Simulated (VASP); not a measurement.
# Ge in VASP: single point with LDA

Aim: the single point of Ge with LDA.

All numbers are computed with VASP 6.6.1; they aren't measurements. Logs are shortened: lines on timing, memory, paths and dates and some standing lists are left out, and cuts for length are marked.

### Step 1. The cell of the first run

The typed cell holds 2 atoms: a = 4.074 Å, b = 4.074 Å, c = 4.074 Å, α = 120.00°, β = 120.00°, γ = 90.00°.

### Step 2. Single point, LDA

File POSCAR:

```
Ge
1.0
   -2.0367444297      2.0367444297      2.8805516660
    2.0367444297     -2.0367444297      2.8805516660
    2.0367444297      2.0367444297     -2.8805516660
Ge
2
Direct
    0.2500000000      0.7500000000      0.5000000000
    0.5000000000      0.5000000000      0.0000000000
```

File INCAR.step1:

```
SYSTEM = Ge
  PREC = Accurate
  ENCUT = 520
  EDIFF = 1E-6
  ISMEAR = 0
  SIGMA = 0.1
  LREAL = .FALSE.
  LASPH = .TRUE.
  NELM = 60
  ALGO = Normal
  ISIF = 2
  LWAVE = .FALSE.
  LCHARG = .TRUE.
  NBANDS = 21
```

File KPOINTS.step1:

```
regular mesh
0
G
  20 20 20
  0 0 0
```

File INCAR.step2:

```
SYSTEM = Ge
  PREC = Accurate
  ENCUT = 520
  EDIFF = 1E-6
  ISMEAR = -5
  SIGMA = 0.1
  LREAL = .FALSE.
  LASPH = .TRUE.
  NELM = 60
  ALGO = Normal
  ISIF = 2
  LWAVE = .FALSE.
  LCHARG = .FALSE.
  LORBIT = 11
  NEDOS = 2001
  ICHARG = 11
```

File KPOINTS.step2:

```
regular mesh
0
G
  30 30 30
  0 0 0
```

Potentials or basis: VASP PAW LDA potentials, release 64 (Ge_d).

Launch:

```bash
$ cat potpaw_LDA.64/Ge_d/POTCAR > POTCAR
$ cp INCAR.step1 INCAR
$ cp KPOINTS.step1 KPOINTS
$ mpirun -np 1 vasp_std > vasp.out
$ cp INCAR.step2 INCAR
$ cp KPOINTS.step2 KPOINTS
$ mpirun -np 1 vasp_std > vasp.out
```

OUTCAR:

```text
SYSTEM = Ge
   PREC = Accurate
   ENCUT = 520
   EDIFF = 1E-6
   ISMEAR = -5
   LREAL = .FALSE.
   LASPH = .TRUE.
   NELM = 60
   ISIF = 2
   LORBIT = 11
   ICHARG = 11

 ion  position               nearest neighbor table
   1  0.250  0.750  0.500-   2 2.49   2 2.49   2 2.49   2 2.49
   2  0.500  0.500  0.000-   1 2.49   1 2.49   1 2.49   1 2.49

  LATTYP: Found a body centered tetragonal cell.
 ALAT       =     4.0734888594
 C/A-ratio  =     1.4142921537

  Lattice vectors:

 A1 = (  -2.0367444297,   2.0367444297,   2.8805516660)
 A2 = (   2.0367444297,  -2.0367444297,   2.8805516660)
 A3 = (   2.0367444297,   2.0367444297,  -2.8805516660)

Analysis of symmetry for initial positions (statically):
=====================================================================
 Subroutine PRICEL returns:
 Original cell was already a primitive cell.

 Routine SETGRP: Setting up the symmetry group for a
 body centered tetragonal supercell.

 Subroutine GETGRP returns: Found 16 space group operations
 (whereof  8 operations were pure point group operations)
 out of a pool of 16 trial point group operations.

The static configuration has the point symmetry D_2d.
 The point group associated with its full space group is D_4h.

Analysis of symmetry for dynamics (positions and initial velocities):
=====================================================================
 Subroutine PRICEL returns:
 Original cell was already a primitive cell.

 Routine SETGRP: Setting up the symmetry group for a
 body centered tetragonal supercell.

 Subroutine GETGRP returns: Found 16 space group operations
 (whereof  8 operations were pure point group operations)
 out of a pool of 16 trial point group operations.

The dynamic configuration has the point symmetry D_2d.
 The point group associated with its full space group is D_4h.

 Subroutine INISYM returns: Found 16 space group operations
 (whereof  8 operations are pure point group operations),
 and found     1 'primitive' translations

----------------------------------------------------------------------------------------

                                     Primitive cell

  volume of cell :      47.7979

  direct lattice vectors                    reciprocal lattice vectors
    -2.036744430  2.036744430  2.880551666     0.000000000  0.245489808  0.173577862
     2.036744430 -2.036744430  2.880551666     0.245489808  0.000000000  0.173577862
[... 92 lines left out ...]
   NFREE  =      0    steps in history (QN), initial steepest desc. (CG)
   ISIF   =      2    stress and relaxation
   ISYM   =      2    0-nonsym 1-usesym 2-fastsym
   POTIM  = 0.5000    time-step for ionic-motion
   TEBEG  =    0.0;   TEEND  =   0.0 temperature during run
   PSTRESS=    0.0 pullay stress
   NELECT =      28.0000    total number of electrons
   NUPDOWN=      -1.0000    fix difference up-down
   EMIN   =  10.00;   EMAX   =-10.00  energy-range for DOS
   EFERMI =   0.00;   METHOD = LEGACY
   ISMEAR =    -5;   SIGMA  =   0.10  broadening in eV -4-tet -1-fermi 0-gaus
   EFERMI_NEDOS =   21; number of points for ismear=-14 and -15
   IALGO  =     38    algorithm
   IMIX   =      4    mixing-type and parameters
     AMIX     =   0.40;   BMIX     =  1.00
     AMIX_MAG =   1.60;   BMIX_MAG =  1.00
  volume/ion in A,a.u.               =      23.90       161.28
  Fermi-wavevector in a.u.,A,eV,Ry     =   1.369802  2.588551 25.529410  1.876359
  Thomas-Fermi vector in A             =   2.495645
   LORBIT       =     11    0 simple, 1 ext, 2 COOP (PROOUT), +10 PAW based schemes
   GGA     = CA    functional components
   LHFCALC =     F    Hartree Fock is set to
   AEXX    =    0.0000 exact exchange contribution
   IVDW    =     0    specifies the selected vdW correction
   LEPSILON=     F    determine dielectric tensor
   LRPA    =     F    only Hartree local field effects (RPA)
 non-spin polarized calculation
 Fermi weights with tetrahedron method with Bloechl corrections
  energy-cutoff  :      520.00
  volume of cell :       47.80
 maximum number of plane-waves:      1308

 number of electron      27.9999979 magnetization

 Free energy of the ion-electron system (eV)
  ---------------------------------------------------
  ext. energy  EPLUGINS =         0.00000000
  ---------------------------------------------------
  free energy    TOTEN  =       -10.34692558 eV

  energy without entropy =      -10.34692558  energy(sigma->0) =      -10.34692558

 E-fermi :   4.1806     XC(G=0): -10.0364

 val. band max:        4.1839094351   @ k =  -0.0333   0.0333   0.0333
 cond. band min:       4.1167608927   @ k =   0.5000   0.0000  -0.0000
 fundamental gap:     -0.0671485425
 Fermi energy:         4.1805601121

 k-point     1 :       0.0000    0.0000    0.0000
  band No.  band energies     occupation
      1     -20.6617      2.00000
      2     -20.6617      2.00000
      3     -20.6617      2.00000
      4     -20.6283      2.00000
      5     -20.6282      2.00000
      6     -20.4463      2.00000
[... 481 lines left out ...]
      5     -20.5986      2.00000
      6     -20.4752      2.00000
[... 10 lines left out ...]
     17       7.9228      0.00000
     18       9.8648      0.00000

 [... further k-points ...]

------------------------ aborting loop because EDIFF is reached ----------------------------------------

  FORCE on cell =-STRESS in cart. coord.  units (eV):
  Direction    XX          YY          ZZ          XY          YZ          ZX
  --------------------------------------------------------------------------------------
  -------------------------------------------------------------------------------------
  Total       -1.3035694     -1.3035694     -1.3046937      0.0000000     -0.0000000      0.0000000
  in kB      -43.6954292    -43.6954292    -43.7331137      0.0000000     -0.0000000      0.0000000
  external PRESSURE =     -43.7079907 kB  Pullay stress =       0.0000000 kB

 VOLUME and BASIS-vectors are now :
 -----------------------------------------------------------------------------
  energy-cutoff  :      520.00
  volume of cell :       47.80
      direct lattice vectors                 reciprocal lattice vectors
    -2.036744430  2.036744430  2.880551666     0.000000000  0.245489808  0.173577862
     2.036744430 -2.036744430  2.880551666     0.245489808  0.000000000  0.173577862
     2.036744430  2.036744430 -2.880551666     0.245489808  0.245489808  0.000000000

 POSITION                                       TOTAL-FORCE (eV/Angst)
 -----------------------------------------------------------------------------------
      2.03674      0.00000      1.44028        -0.000000      0.000000     -0.000000
      0.00000      0.00000      2.88055         0.000000     -0.000000      0.000000
 -----------------------------------------------------------------------------------
    total drift:                                0.000000     -0.000000      0.000000

  FREE ENERGIE OF THE ION-ELECTRON SYSTEM (eV)
  ---------------------------------------------------
  free  energy   TOTEN  =       -10.3469255767 eV

  energy  without entropy=      -10.3469255767  energy(sigma->0) =      -10.34692558

 total charge

# of ion       s       p       d       tot
------------------------------------------
    1        1.148   1.207  10.015  12.370
    2        1.148   1.207  10.015  12.370
--------------------------------------------------
tot          2.296   2.415  20.030  24.740
```

OUTCAR.step1:

```text
SYSTEM = Ge
   PREC = Accurate
   ENCUT = 520
   EDIFF = 1E-6
   ISMEAR = 0
   LREAL = .FALSE.
   LASPH = .TRUE.
[... 799 lines left out ...]
      2.03674      0.00000      1.44028         0.000000     -0.000000     -0.000000
      0.00000      0.00000      2.88055        -0.000000      0.000000      0.000000
 -----------------------------------------------------------------------------------
    total drift:                                0.000000     -0.000000      0.000000

  FREE ENERGIE OF THE ION-ELECTRON SYSTEM (eV)
  ---------------------------------------------------
  free  energy   TOTEN  =       -10.3455952116 eV

  energy  without entropy=      -10.3452077032  energy(sigma->0) =      -10.34540146
```

OSZICAR.step1:

```text
N       E                     dE             d eps       ncg     rms          rms(c)
DAV:   1     0.194673982644E+03    0.19467E+03   -0.14787E+04 29881   0.351E+03
DAV:   2     0.180413157112E+02   -0.17663E+03   -0.17121E+03 27027   0.617E+02
DAV:   3    -0.952836707832E+01   -0.27570E+02   -0.27390E+02 31255   0.144E+02
DAV:   4    -0.104806963581E+02   -0.95233E+00   -0.95184E+00 30392   0.314E+01
DAV:   5    -0.104964492663E+02   -0.15753E-01   -0.15753E-01 30805   0.448E+00    0.304E+00
DAV:   6    -0.103963436720E+02    0.10011E+00   -0.31989E-02 30547   0.166E+00    0.174E+00
DAV:   7    -0.103449383755E+02    0.51405E-01   -0.63090E-02 28667   0.191E+00    0.133E-01
DAV:   8    -0.103455440042E+02   -0.60563E-03   -0.51105E-03 31277   0.852E-01    0.490E-02
DAV:   9    -0.103455976446E+02   -0.53640E-04   -0.78947E-05 30772   0.934E-02    0.116E-02
DAV:  10    -0.103455951957E+02    0.24488E-05   -0.76601E-06 36431   0.360E-02    0.369E-03
DAV:  11    -0.103455952116E+02   -0.15915E-07   -0.71200E-07 22623   0.725E-03
   1 F= -.10345595E+02 E0= -.10345401E+02  d E =-.387508E-03
```

Wall time 26 min (1 thread of Intel Xeon Platinum 8488C (Sapphire Rapids), shared host); peak memory 1.4 GiB.

What came out:

- Valence electrons inside the program's atomic spheres: Ge 12.37

Levels at points of the mesh, in eV from the Fermi level:
| k point | band 12 | band 13 | band 14 | band 15 | band 16 | band 17 |
| --- | --- | --- | --- | --- | --- | --- |
| (0.00, 0.00, 0.00) | -0.60 | 0.03 | 0.03 | 0.03 | 2.53 | 2.53 |
| (0.50, 0.00, 0.00) | -7.37 | -1.30 | -1.29 | -0.06 | 3.71 | 3.71 |
| (0.50, 0.50, 0.00) | -8.70 | -2.86 | -2.86 | 0.76 | 0.76 | 9.00 |
| (0.50, 0.50, 0.50) | -8.70 | -2.86 | -2.86 | 0.76 | 0.76 | 9.00 |
